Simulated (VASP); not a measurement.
# GaGe2P (Pmn2_1) in VASP: further runs

The runs below take GaGe2P through single point, with PBE.

All numbers are computed with VASP 6.6.1; they aren't measurements. Logs are shortened: lines on timing, memory, paths and dates and some standing lists are left out, and cuts for length are marked.

## Step 1: The cell of the first run

Symmetry: Pmn2_1, No. 31, orthorhombic system. Conventional cell: a = 3.894 Å, b = 7.967 Å, c = 5.507 Å, α = 90.00°, β = 90.00°, γ = 90.00°. Ge (site symmetry m) has 3 Ge at 2.38 to 2.50 Å and 1 P at 2.40 Å within 3.1 Å. Within 3.1 Å of Ge (site symmetry m) lie 3 Ge at 2.38 to 2.50 Å and 1 Ga at 2.40 Å. Ga (site symmetry m) has 3 P at 2.38 Å and 1 Ge at 2.40 Å within 3.1 Å. Within 3.1 Å of P (site symmetry m) lie 3 Ga at 2.38 Å and 1 Ge at 2.40 Å.

## Step 2: Single point, PBE

Contents of INCAR:

```
PREC = Accurate ; ENCUT = 410
EDIFF = 1E-6 ; ISMEAR = 0
SIGMA = 0.03 ; LREAL = F
LASPH = T ; NELM = 120
ALGO = Normal ; ISIF = 2
LWAVE = F ; LCHARG = T
GGA = PE ; LELF = T
LVHAR = T ; NBANDS = 56
GGA_COMPAT = F
```

Contents of KPOINTS:

```
regular mesh
0
Gamma
  6 6 4
```

Contents of POSCAR:

```
GaGe2P
1.0
    3.8937583000      0.0000000000      0.0000000000
    0.0000000000      5.5066058200      0.0000000000
    0.0000000000      0.0000000000      7.9671830388
Ge Ga P
4 2 2
Direct
    0.0000000000      0.0000000000      0.0000000000
    0.5000000000      0.2500000000      0.0000000000
    0.5000000000      0.5000000000      0.2621672798
    0.0000000000      0.7500000000      0.2621672798
    0.0000000000      0.0000000000      0.5089044252
    0.5000000000      0.5000000000      0.7532628546
    0.5000000000      0.2500000000      0.5089044252
    0.0000000000      0.7500000000      0.7532628546
```

Potentials or basis: VASP PAW PBE potentials, release 64 (Ge_d, Ga_d, P).

Run with:

```bash
cat potpaw_PBE.64/Ge_d/POTCAR potpaw_PBE.64/Ga_d/POTCAR potpaw_PBE.64/P/POTCAR > POTCAR
mpirun -np 1 vasp_std > vasp.out
```

OUTCAR:

```text
PREC = Accurate
   ENCUT = 410
   EDIFF = 1E-6
   ISMEAR = 0
   LREAL = F
   LASPH = T
   NELM = 120
   ISIF = 2
   GGA = PE

 ion  position               nearest neighbor table
   1  0.000  0.000  0.000-   2 2.38   2 2.38   8 2.40   4 2.50
   2  0.500  0.250  0.000-   1 2.38   1 2.38   6 2.40   3 2.50
   3  0.500  0.500  0.262-   4 2.38   4 2.38   7 2.40   2 2.50
   4  0.000  0.750  0.262-   3 2.38   3 2.38   5 2.40   1 2.50
   5  0.000  0.000  0.509-   8 2.38   7 2.38   7 2.38   4 2.40
   6  0.500  0.500  0.753-   7 2.38   8 2.38   8 2.38   2 2.40
   7  0.500  0.250  0.509-   6 2.38   5 2.38   5 2.38   3 2.40
   8  0.000  0.750  0.753-   5 2.38   6 2.38   6 2.38   1 2.40

  LATTYP: Found a simple orthorhombic cell.
 ALAT       =     3.8937583000
 B/A-ratio  =     1.4142135684
 C/A-ratio  =     2.0461421652

  Lattice vectors:

 A1 = (   3.8937583000,   0.0000000000,   0.0000000000)
 A2 = (   0.0000000000,   5.5066058200,   0.0000000000)
 A3 = (   0.0000000000,   0.0000000000,   7.9671830388)

Analysis of symmetry for initial positions (statically):
=====================================================================
 Subroutine PRICEL returns:
 Original cell was already a primitive cell.

 Routine SETGRP: Setting up the symmetry group for a
 simple orthorhombic supercell.

 Subroutine GETGRP returns: Found  4 space group operations
 (whereof  2 operations were pure point group operations)
 out of a pool of  8 trial point group operations.

The static configuration has the point symmetry C_1h.
 The point group associated with its full space group is C_2v.

Analysis of symmetry for dynamics (positions and initial velocities):
=====================================================================
 Subroutine PRICEL returns:
 Original cell was already a primitive cell.

 Routine SETGRP: Setting up the symmetry group for a
 simple orthorhombic supercell.

 Subroutine GETGRP returns: Found  4 space group operations
 (whereof  2 operations were pure point group operations)
 out of a pool of  8 trial point group operations.

The dynamic configuration has the point symmetry C_1h.
 The point group associated with its full space group is C_2v.

 Subroutine INISYM returns: Found  4 space group operations
 (whereof  2 operations are pure point group operations),
 and found     1 'primitive' translations

----------------------------------------------------------------------------------------

                                     Primitive cell

  volume of cell :     170.8275

  direct lattice vectors                    reciprocal lattice vectors
     3.893758300  0.000000000  0.000000000     0.256821282  0.000000000  0.000000000
     0.000000000  5.506605820  0.000000000     0.000000000  0.181600070  0.000000000
     0.000000000  0.000000000  7.967183039     0.000000000  0.000000000  0.125514877

  length of vectors
     3.893758300  5.506605820  7.967183039     0.256821282  0.181600070  0.125514877

  position of ions in fractional coordinates (direct lattice)
     0.000000000  0.000000000  0.000000000
     0.500000000  0.250000000  0.000000000
     0.500000000  0.500000000  0.262167280
     0.000000000  0.750000000  0.262167280
     0.000000000  0.000000000  0.508904425
     0.500000000  0.500000000  0.753262855
     0.500000000  0.250000000  0.508904425
     0.000000000  0.750000000  0.753262855

  ion indices of the primitive-cell ions
   primitive index   ion index
                 1           1
                 2           2
                 3           3
                 4           4
                 5           5
                 6           6
                 7           7
                 8           8

----------------------------------------------------------------------------------------

 KPOINTS: regular mesh

Automatic generation of k-mesh.
 Grid dimensions read from file:
 generate k-points for:    6    6    4

 Generating k-lattice:

  Cartesian coordinates                     Fractional coordinates (reciprocal lattice)
     0.042803547  0.000000000  0.000000000     0.166666667  0.000000000  0.000000000
     0.000000000  0.030266678  0.000000000     0.000000000  0.166666667  0.000000000
     0.000000000  0.000000000  0.031378719     0.000000000  0.000000000  0.250000000

  Length of vectors
     0.042803547  0.030266678  0.031378719

  Shift w.r.t. Gamma in fractional coordinates (k-lattice)
     0.000000000  0.000000000  0.000000000

 Subroutine IBZKPT returns following result:
 ===========================================

 Found     48 irreducible k-points:

 Following reciprocal coordinates:
            Coordinates               Weight
  0.000000  0.000000  0.000000      1.000000
  0.166667  0.000000  0.000000      2.000000
  0.333333  0.000000  0.000000      2.000000
  0.500000  0.000000  0.000000      1.000000
  0.000000  0.166667  0.000000      2.000000
  0.166667  0.166667  0.000000      4.000000
[... 16 lines left out ...]
  0.333333  0.166667  0.250000      8.000000
  0.500000  0.166667  0.250000      4.000000
 [... further k-points ...]
   k-points           NKPTS =     48   k-points in BZ     NKDIM =     48   number of bands    NBANDS=     56
   number of dos      NEDOS =    301   number of ions     NIONS =      8
   total plane-waves  NPLWV =  54432
   dimension x,y,z NGX =    28 NGY =   36 NGZ =   54
   dimension x,y,z NGXF=    56 NGYF=   72 NGZF=  108
   ions per type =               4   2   2
   NGX,Y,Z   is equivalent  to a cutoff of  11.95, 10.87, 11.27 a.u.
   NGXF,Y,Z  is equivalent  to a cutoff of  23.91, 21.74, 22.54 a.u.
 SYSTEM =  unknown system
   PREC   = accura    normal or accurate (medium, high low for compatibility)
   ISTART =      0    job   : 0-new  1-cont  2-samecut
   ICHARG =      2    charge: 1-file 2-atom 10-const
   ISPIN  =      1    spin polarized calculation?
   LNONCOLLINEAR =      F non collinear calculations
   LSORBIT =      F    spin-orbit coupling
   LASPH  =      T    aspherical Exc in radial PAW
   ENCUT  =  410.0 eV  30.13 Ry    5.49 a.u.   6.43  9.09 13.15*2*pi/ulx,y,z
   NELM   =    120;   NELMIN=  2; NELMDL= -5     # of ELM steps
   EDIFF  = 0.1E-05   stopping-criterion for ELM
   LREAL  =      F    real-space projection
   EDIFFG = 0.1E-04   stopping-criterion for IOM
   NSW    =      0    number of steps for IOM
   IBRION =     -1    ionic relax: 0-MD 1-quasi-New 2-CG
   NFREE  =      0    steps in history (QN), initial steepest desc. (CG)
   ISIF   =      2    stress and relaxation
   ISYM   =      2    0-nonsym 1-usesym 2-fastsym
   POTIM  = 0.5000    time-step for ionic-motion
   TEBEG  =    0.0;   TEEND  =   0.0 temperature during run
   PSTRESS=    0.0 pullay stress
   NELECT =      92.0000    total number of electrons
   NUPDOWN=      -1.0000    fix difference up-down
   EMIN   =  10.00;   EMAX   =-10.00  energy-range for DOS
   EFERMI =   0.00;   METHOD = LEGACY
   ISMEAR =     0;   SIGMA  =   0.03  broadening in eV -4-tet -1-fermi 0-gaus
   EFERMI_NEDOS =   21; number of points for ismear=-14 and -15
   IALGO  =     38    algorithm
   IMIX   =      4    mixing-type and parameters
     AMIX     =   0.40;   BMIX     =  1.00
     AMIX_MAG =   1.60;   BMIX_MAG =  1.00
  volume/ion in A,a.u.               =      21.35       144.10
  Fermi-wavevector in a.u.,A,eV,Ry     =   1.331941  2.517003 24.137629  1.774066
  Thomas-Fermi vector in A             =   2.460913
   LORBIT       =      0    0 simple, 1 ext, 2 COOP (PROOUT), +10 PAW based schemes
   GGA     = PE    functional components
   LHFCALC =     F    Hartree Fock is set to
   AEXX    =    0.0000 exact exchange contribution
   IVDW    =     0    specifies the selected vdW correction
   LEPSILON=     F    determine dielectric tensor
   LRPA    =     F    only Hartree local field effects (RPA)
 non-spin polarized calculation
 Gauss-broadening in eV      SIGMA  =   0.03
  energy-cutoff  :      410.00
  volume of cell :      170.83
 maximum number of plane-waves:      3250
 NGX is ok and might be reduce to    28
   NGX = 13   NGY = 19   NGZ = 27

 number of electron      92.0000039 magnetization

 Free energy of the ion-electron system (eV)
  ---------------------------------------------------
  ext. energy  EPLUGINS =         0.00000000
  ---------------------------------------------------
  free energy    TOTEN  =       -35.74003055 eV

  energy without entropy =      -35.74003055  energy(sigma->0) =      -35.74003055

 E-fermi :   5.0957     XC(G=0):  -9.9034

 val. band max:        4.9648747731   @ k =   0.0000   0.0000   0.0000
 cond. band min:       5.6515922499   @ k =   0.5000   0.5000   0.0000
 fundamental gap:      0.6867174768
 Fermi energy:         5.0957004845

 k-point     1 :       0.0000    0.0000    0.0000
  band No.  band energies     occupation
      1     -19.7120      2.00000
      2     -19.7069      2.00000
      3     -19.6939      2.00000
      4     -19.6780      2.00000
      5     -19.6568      2.00000
      6     -19.6494      2.00000
[... 48 lines left out ...]
     55      10.2218      0.00000
     56      10.3465      0.00000

 k-point     2 :       0.1667    0.0000    0.0000
  band No.  band energies     occupation
      1     -19.7176      2.00000
      2     -19.7080      2.00000
      3     -19.6934      2.00000
      4     -19.6775      2.00000
      5     -19.6591      2.00000
      6     -19.6548      2.00000
[... 48 lines left out ...]
     55       8.9980      0.00000
     56       9.4716      0.00000

 k-point     3 :       0.3333    0.0000    0.0000
  band No.  band energies     occupation
      1     -19.7174      2.00000
      2     -19.7019      2.00000
      3     -19.6943      2.00000
      4     -19.6798      2.00000
      5     -19.6645      2.00000
      6     -19.6603      2.00000
[... 1172 lines left out ...]
 k-point    23 :       0.3333    0.1667    0.2500
  band No.  band energies     occupation
      1     -19.7168      2.00000
      2     -19.7047      2.00000
      3     -19.6917      2.00000
      4     -19.6813      2.00000
      5     -19.6638      2.00000
      6     -19.6593      2.00000
[... 48 lines left out ...]
     55      10.2074      0.00000
     56      10.3190      0.00000

 k-point    24 :       0.5000    0.1667    0.2500
  band No.  band energies     occupation
      1     -19.7056      2.00000
      2     -19.7056      2.00000
      3     -19.6882      2.00000
      4     -19.6882      2.00000
      5     -19.6630      2.00000
      6     -19.6630      2.00000
[... 48 lines left out ...]
     55      10.1656      0.00000
     56      10.3441      0.00000

 [... further k-points ...]

------------------------ aborting loop because EDIFF is reached ----------------------------------------

  FORCE on cell =-STRESS in cart. coord.  units (eV):
  Direction    XX          YY          ZZ          XY          YZ          ZX
  --------------------------------------------------------------------------------------
  -------------------------------------------------------------------------------------
  Total        6.1753772      3.9528705      0.7591666      0.0000000      0.0000000      0.0000000
  in kB       57.9183658     37.0736538      7.1201625      0.0000000      0.0000000      0.0000000
  external PRESSURE =      34.0373940 kB  Pullay stress =       0.0000000 kB

 VOLUME and BASIS-vectors are now :
 -----------------------------------------------------------------------------
  energy-cutoff  :      410.00
  volume of cell :      170.83
      direct lattice vectors                 reciprocal lattice vectors
     3.893758300  0.000000000  0.000000000     0.256821282  0.000000000  0.000000000
     0.000000000  5.506605820  0.000000000     0.000000000  0.181600070  0.000000000
     0.000000000  0.000000000  7.967183039     0.000000000  0.000000000  0.125514877

 POSITION                                       TOTAL-FORCE (eV/Angst)
 -----------------------------------------------------------------------------------
      0.00000      0.00000      0.00000         0.000000     -0.987702      0.135342
      1.94688      1.37665      0.00000         0.000000      0.367427      0.413687
      1.94688      2.75330      2.08873         0.000000     -0.987702     -0.135342
      0.00000      4.12995      2.08873         0.000000      0.367427     -0.413687
      0.00000      0.00000      4.05453         0.000000      0.319150      0.291128
      1.94688      2.75330      6.00138         0.000000      0.319150     -0.291128
      1.94688      1.37665      4.05453         0.000000      0.301124     -0.036253
      0.00000      4.12995      6.00138         0.000000      0.301124      0.036253
 -----------------------------------------------------------------------------------
    total drift:                                0.000000     -0.000200     -0.001081

  FREE ENERGIE OF THE ION-ELECTRON SYSTEM (eV)
  ---------------------------------------------------
  free  energy   TOTEN  =       -35.7400305504 eV

  energy  without entropy=      -35.7400305504  energy(sigma->0) =      -35.74003055
```

It took 14 min on 1 thread of Intel Xeon 8259CL, shared host; peak memory 0.4 GiB.

What came out:

| Item | Value |
| --- | --- |
| Free energy | -35.7400 eV |
| Pressure | 3.4 GPa |
| Largest force | 0.997 eV/Å |
| Band gap on the k mesh | 0.69 eV (least direct gap 0.88 eV) |

Forces in eV/Å, atoms in the order of the input:
```
Ge   0.000 -0.988  0.135
Ge   0.000  0.367  0.414
Ge   0.000 -0.988 -0.135
Ge   0.000  0.367 -0.414
Ga   0.000  0.319  0.291
Ga   0.000  0.319 -0.291
P    0.000  0.301 -0.036
P    0.000  0.301  0.036
```

Levels at points of the mesh, in eV from the valence-band top:
| k point | band 42 | band 43 | band 44 | band 45 | band 46 | band 47 | band 48 | band 49 | band 50 | band 51 |
| --- | --- | --- | --- | --- | --- | --- | --- | --- | --- | --- |
| (0.00, 0.00, 0.00) | -1.64 | -1.40 | -0.10 | -0.06 | 0.00 | 0.88 | 0.92 | 1.20 | 2.53 | 2.54 |
| (0.50, 0.00, 0.00) | -3.16 | -2.92 | -2.92 | -1.34 | -1.34 | 1.05 | 1.05 | 1.11 | 1.11 | 2.35 |
| (0.00, 0.50, 0.00) | -2.09 | -1.25 | -1.25 | -0.98 | -0.98 | 0.71 | 0.71 | 1.58 | 1.58 | 3.01 |
| (0.50, 0.50, 0.00) | -3.84 | -1.38 | -1.38 | -1.34 | -1.34 | 0.69 | 0.69 | 3.56 | 3.56 | 4.01 |
| (0.00, 0.00, 0.50) | -2.42 | -1.84 | -1.56 | -0.69 | -0.23 | 1.61 | 1.62 | 2.45 | 2.56 | 3.30 |
| (0.50, 0.00, 0.50) | -3.37 | -2.86 | -2.86 | -2.43 | -2.43 | 2.04 | 2.04 | 2.27 | 2.27 | 2.73 |
| (0.00, 0.50, 0.50) | -2.01 | -1.57 | -1.57 | -1.38 | -1.38 | 1.76 | 1.76 | 2.39 | 2.39 | 3.07 |
| (0.50, 0.50, 0.50) | -3.41 | -2.42 | -2.42 | -2.09 | -2.09 | 2.66 | 2.66 | 3.00 | 3.00 | 3.50 |

Caveat: the stress differs along the axes, from 1 to 6 GPa; semilocal functionals underestimate gaps, and a narrow one can read as zero. A k mesh can miss the band edges.

## Step 3: Single point, PBE

This run uses another cell than the first one, of 21.60 Å³/atom.

Contents of INCAR:

```
ALGO = Normal ; EDIFF = 1E-6
ENCUT = 410 ; GGA = PE
GGA_COMPAT = False ; ISIF = 2
ISMEAR = 0 ; LASPH = True
LCHARG = True ; LELF = True
LREAL = False ; LVHAR = True
LWAVE = False ; NBANDS = 56
NELM = 120 ; PREC = Accurate
SIGMA = 0.03
```

Contents of KPOINTS:

```
k-points
0
Gamma
  6 6 4
```

Contents of POSCAR:

```
GaGe2P
1.0
    3.8937583000      0.0000000000      0.0000000000
    0.0000000000      5.5066058200      0.0000000000
    0.0000000000      0.0000000000      8.0583727156
Ge Ga P
4 2 2
Direct
    0.0000000000     -0.0184542260      0.0036964674
    0.5000000000      0.2449728807     -0.0015683518
    0.5000000000      0.4815457740      0.2584708124
    0.0000000000      0.7449728807      0.2637356316
    0.0000000000      0.0125835977      0.5095173323
    0.5000000000      0.5125835977      0.7526499475
    0.5000000000      0.2608977476      0.5109138905
    0.0000000000      0.7608977476      0.7512533893
```

Potentials or basis: VASP PAW PBE potentials, release 64 (Ge_d, Ga_d, P).

Run with:

```bash
cat potpaw_PBE.64/Ge_d/POTCAR potpaw_PBE.64/Ga_d/POTCAR potpaw_PBE.64/P/POTCAR > POTCAR
mpirun -np 1 vasp_std > vasp.out
```

It took 13 min on 1 thread of Intel Xeon 8259CL, shared host; peak memory 0.4 GiB.

It converged, with:

* Free energy: -35.8740 eV
* Pressure: 2.2 GPa
* Largest force: 0.012 eV/Å
* Band gap on the k mesh: 0.35 eV (least direct gap 0.50 eV)

Forces on the atoms (eV/Å):
```
Ge   0.000 -0.002 -0.008
Ge   0.000 -0.005  0.003
Ge   0.000 -0.002  0.008
Ge   0.000 -0.005 -0.003
Ga   0.000  0.003  0.000
Ga   0.000  0.003  0.000
P    0.000  0.005 -0.011
P    0.000  0.005  0.011
```

Stress tensor (GPa, compression positive):
```
 4.10  0.00  0.00
 0.00  2.90  0.00
 0.00  0.00 -0.31
```

Levels at points of the mesh, in eV from the valence-band top:
```tsv
k point	band 43	band 44	band 45	band 46	band 47	band 48	band 49	band 50
(0.00, 0.00, 0.00)	-1.47	-0.42	-0.25	0.00	0.50	0.53	1.10	2.34
(0.50, 0.00, 0.00)	-3.09	-3.09	-1.61	-1.61	0.89	0.89	0.93	0.93
(0.00, 0.50, 0.00)	-1.19	-1.19	-1.17	-1.17	0.53	0.53	1.31	1.31
(0.50, 0.50, 0.00)	-1.68	-1.68	-1.50	-1.50	0.35	0.35	3.46	3.46
(0.00, 0.00, 0.50)	-1.95	-1.70	-0.87	-0.12	1.41	1.61	2.29	2.33
(0.50, 0.00, 0.50)	-3.01	-3.01	-2.62	-2.62	1.89	1.89	2.15	2.15
(0.00, 0.50, 0.50)	-1.76	-1.76	-1.29	-1.29	1.57	1.57	2.21	2.21
(0.50, 0.50, 0.50)	-2.57	-2.57	-2.24	-2.24	2.42	2.42	2.86	2.86
```

Caveat: semilocal functionals underestimate gaps, and a narrow one can read as zero.
